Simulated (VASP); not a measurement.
# ScAl3 (Pm-3m) in VASP: single point with PBE

Aim: the single point of ScAl3 with PBE.

Everything below comes from runs of VASP 6.6.1. Logs are shortened: lines on timing, memory, paths and dates and some standing lists are left out, and cuts for length are marked.

### Step 1. The cell of the first run

It takes space group Pm-3m (No. 221, cubic). Conventional cell: a = 4.105 Å, b = 4.105 Å, c = 4.105 Å, α = 90.00°, β = 90.00°, γ = 90.00°. Al (site symmetry 4/mmm) has 8 Al at 2.90 Å and 4 Sc at 2.90 Å within 3.8 Å. Sc (site symmetry m-3m) has 12 Al at 2.90 Å within 3.8 Å.

### Step 2. Single point, PBE

Input file INCAR:

```
SYSTEM = ScAl3
PREC     = Accurate       ! precision mode
ENCUT    = 500            ! plane-wave cutoff, eV
EDIFF    = 1E-6           ! SCF threshold, eV
ISMEAR   = 0              ! smearing method
SIGMA    = 0.1            ! smearing width, eV
LREAL    = .FALSE.        ! projectors in reciprocal space
LASPH    = .TRUE.         ! aspherical terms in the spheres
NELM     = 120            ! most SCF steps
ALGO     = Normal         ! electronic algorithm
ISIF     = 2              ! what is computed and relaxed
LWAVE    = .FALSE.        ! write WAVECAR
LCHARG   = .FALSE.        ! write CHGCAR
GGA      = PE             ! functional
NBANDS   = 18             ! bands
GGA_COMPAT= .FALSE.
```

Input file KPOINTS:

```
regular mesh
0
G
  10 10 10
  0 0 0
```

Input file POSCAR:

```
ScAl3
1.0
    4.1050706422      0.0000000000      0.0000000000
    0.0000000000      4.1050706422      0.0000000000
    0.0000000000      0.0000000000      4.1050706422
Al Sc
3 1
Direct
    0.0000000000      0.5000000000      0.5000000000
    0.5000000000      0.0000000000      0.5000000000
    0.5000000000      0.5000000000      0.0000000000
    0.0000000000      0.0000000000      0.0000000000
```

Potentials or basis: VASP PAW PBE potentials, release 64 (Al, Sc_sv).

The run is started by

```bash
$ cat potpaw_PBE.64/Al/POTCAR potpaw_PBE.64/Sc_sv/POTCAR > POTCAR
$ mpirun -np 1 vasp_std > vasp.out
```

OUTCAR:

```text
SYSTEM = ScAl3
   PREC = Accurate
   ENCUT = 500
   EDIFF = 1E-6
   ISMEAR = 0
   LREAL = .FALSE.
   LASPH = .TRUE.
   NELM = 120
   ISIF = 2
   GGA = PE

 ion  position               nearest neighbor table
   1  0.000  0.500  0.500-   2 2.90   3 2.90   4 2.90   3 2.90   4 2.90   2 2.90   4 2.90   4 2.90
                             2 2.90   3 2.90   3 2.90   2 2.90
   2  0.500  0.000  0.500-   1 2.90   3 2.90   4 2.90   3 2.90   4 2.90   1 2.90   3 2.90   3 2.90
                             1 2.90   4 2.90   4 2.90   1 2.90
   3  0.500  0.500  0.000-   1 2.90   2 2.90   4 2.90   1 2.90   2 2.90   2 2.90   4 2.90   2 2.90
                             1 2.90   4 2.90   1 2.90   4 2.90
   4  0.000  0.000  0.000-   1 2.90   2 2.90   3 2.90   1 2.90   2 2.90   1 2.90   3 2.90   1 2.90
                             2 2.90   3 2.90   2 2.90   3 2.90

  LATTYP: Found a simple cubic cell.
 ALAT       =     4.1050706422

  Lattice vectors:

 A1 = (   4.1050706422,   0.0000000000,   0.0000000000)
 A2 = (   0.0000000000,   4.1050706422,   0.0000000000)
 A3 = (   0.0000000000,   0.0000000000,   4.1050706422)

Analysis of symmetry for initial positions (statically):
=====================================================================
 Subroutine PRICEL returns:
 Original cell was already a primitive cell.

 Routine SETGRP: Setting up the symmetry group for a
 simple cubic supercell.

 Subroutine GETGRP returns: Found 48 space group operations
 (whereof 48 operations were pure point group operations)
 out of a pool of 48 trial point group operations.

The static configuration has the point symmetry O_h .

Analysis of symmetry for dynamics (positions and initial velocities):
=====================================================================
 Subroutine PRICEL returns:
 Original cell was already a primitive cell.

 Routine SETGRP: Setting up the symmetry group for a
 simple cubic supercell.

 Subroutine GETGRP returns: Found 48 space group operations
 (whereof 48 operations were pure point group operations)
 out of a pool of 48 trial point group operations.

The dynamic configuration has the point symmetry O_h .

 Subroutine INISYM returns: Found 48 space group operations
 (whereof 48 operations are pure point group operations),
 and found     1 'primitive' translations

----------------------------------------------------------------------------------------

                                     Primitive cell

  volume of cell :      69.1770

  direct lattice vectors                    reciprocal lattice vectors
     4.105070642  0.000000000  0.000000000     0.243601167  0.000000000  0.000000000
[... 91 lines left out ...]
   LREAL  =      F    real-space projection
   EDIFFG = 0.1E-04   stopping-criterion for IOM
   NSW    =      0    number of steps for IOM
   IBRION =     -1    ionic relax: 0-MD 1-quasi-New 2-CG
   NFREE  =      0    steps in history (QN), initial steepest desc. (CG)
   ISIF   =      2    stress and relaxation
   ISYM   =      2    0-nonsym 1-usesym 2-fastsym
   POTIM  = 0.5000    time-step for ionic-motion
   TEBEG  =    0.0;   TEEND  =   0.0 temperature during run
   PSTRESS=    0.0 pullay stress
   NELECT =      20.0000    total number of electrons
   NUPDOWN=      -1.0000    fix difference up-down
   EMIN   =  10.00;   EMAX   =-10.00  energy-range for DOS
   EFERMI =   0.00;   METHOD = LEGACY
   ISMEAR =     0;   SIGMA  =   0.10  broadening in eV -4-tet -1-fermi 0-gaus
   EFERMI_NEDOS =   21; number of points for ismear=-14 and -15
   IALGO  =     38    algorithm
   IMIX   =      4    mixing-type and parameters
     AMIX     =   0.40;   BMIX     =  1.00
     AMIX_MAG =   1.60;   BMIX_MAG =  1.00
  volume/ion in A,a.u.               =      17.29       116.71
  Fermi-wavevector in a.u.,A,eV,Ry     =   1.082507  2.045642 15.943609  1.171822
  Thomas-Fermi vector in A             =   2.218551
   LORBIT       =      0    0 simple, 1 ext, 2 COOP (PROOUT), +10 PAW based schemes
   GGA     = PE    functional components
   LHFCALC =     F    Hartree Fock is set to
   AEXX    =    0.0000 exact exchange contribution
   IVDW    =     0    specifies the selected vdW correction
   LEPSILON=     F    determine dielectric tensor
   LRPA    =     F    only Hartree local field effects (RPA)
 non-spin polarized calculation
 Gauss-broadening in eV      SIGMA  =   0.10
  energy-cutoff  :      500.00
  volume of cell :       69.18
 maximum number of plane-waves:      1791
 NGX is ok and might be reduce to    30

 number of electron      19.9999995 magnetization

 Free energy of the ion-electron system (eV)
  ---------------------------------------------------
  ext. energy  EPLUGINS =         0.00000000
  ---------------------------------------------------
  free energy    TOTEN  =       -19.30039818 eV

  energy without entropy =      -19.29413772  energy(sigma->0) =      -19.29726795

 E-fermi :   7.1761     XC(G=0): -10.3678

 val. band max:        7.1203086943   @ k =   0.5000   0.1000   0.1000
 cond. band min:       7.1935206442   @ k =   0.3000   0.0000   0.0000
 fundamental gap:      0.0732119499
 Fermi energy:         7.1761329813

 k-point     1 :       0.0000    0.0000    0.0000
  band No.  band energies     occupation
      1     -41.8537      2.00000
      2     -20.5522      2.00000
      3     -20.5522      2.00000
      4     -20.5522      2.00000
      5      -2.8055      2.00000
      6       4.5545      2.00000
[... 481 lines left out ...]
      5      -1.8297      2.00000
      6       1.6493      2.00000
[... 10 lines left out ...]
     17      11.9181      0.00000
     18      12.6837      0.00000

 [... further k-points ...]
[... 5 lines left out ...]
  --------------------------------------------------------------------------------------
  -------------------------------------------------------------------------------------
  Total        0.0071385      0.0071385      0.0071385      0.0000000      0.0000000      0.0000000
  in kB        0.1653321      0.1653321      0.1653321      0.0000000      0.0000000      0.0000000
  external PRESSURE =       0.1653321 kB  Pullay stress =       0.0000000 kB

 VOLUME and BASIS-vectors are now :
 -----------------------------------------------------------------------------
  energy-cutoff  :      500.00
  volume of cell :       69.18
      direct lattice vectors                 reciprocal lattice vectors
     4.105070642  0.000000000  0.000000000     0.243601167  0.000000000  0.000000000
     0.000000000  4.105070642  0.000000000     0.000000000  0.243601167  0.000000000
     0.000000000  0.000000000  4.105070642     0.000000000  0.000000000  0.243601167

 POSITION                                       TOTAL-FORCE (eV/Angst)
 -----------------------------------------------------------------------------------
      0.00000      2.05254      2.05254         0.000000      0.000000      0.000000
      2.05254      0.00000      2.05254         0.000000      0.000000      0.000000
      2.05254      2.05254      0.00000         0.000000      0.000000      0.000000
      0.00000      0.00000      0.00000         0.000000      0.000000      0.000000
 -----------------------------------------------------------------------------------
    total drift:                                0.000000     -0.000000      0.000000

  FREE ENERGIE OF THE ION-ELECTRON SYSTEM (eV)
  ---------------------------------------------------
  free  energy   TOTEN  =       -19.3003981849 eV

  energy  without entropy=      -19.2941377158  energy(sigma->0) =      -19.29726795
```

Wall time 39 s (1 thread of Intel Xeon 8481C, shared host); peak memory 0.21 GiB.

Results:

- Free energy: -19.3004 eV
- Pressure: 0.0 GPa
- Band gap on the k mesh: zero (bands 10 and 11 overlap by 3.74 eV)

Levels at points of the mesh, in eV from the Fermi level:
```tsv
k point	band 7	band 8	band 9	band 10	band 11	band 12	band 13	band 14
(0.00, 0.00, 0.00)	-2.62	-1.83	-1.83	-1.83	1.25	1.29	1.29	1.29
(0.50, 0.00, 0.00)	-1.71	-1.71	-1.46	0.78	0.97	0.97	1.34	1.61
(0.50, 0.50, 0.00)	-5.63	-4.34	-0.54	-0.54	1.18	1.35	2.05	2.46
(0.50, 0.50, 0.50)	-4.79	-4.45	-2.96	-2.96	-2.96	0.92	2.57	2.57
```

The gap in the log of VASP goes by the Fermi energy; the results here count the filled bands.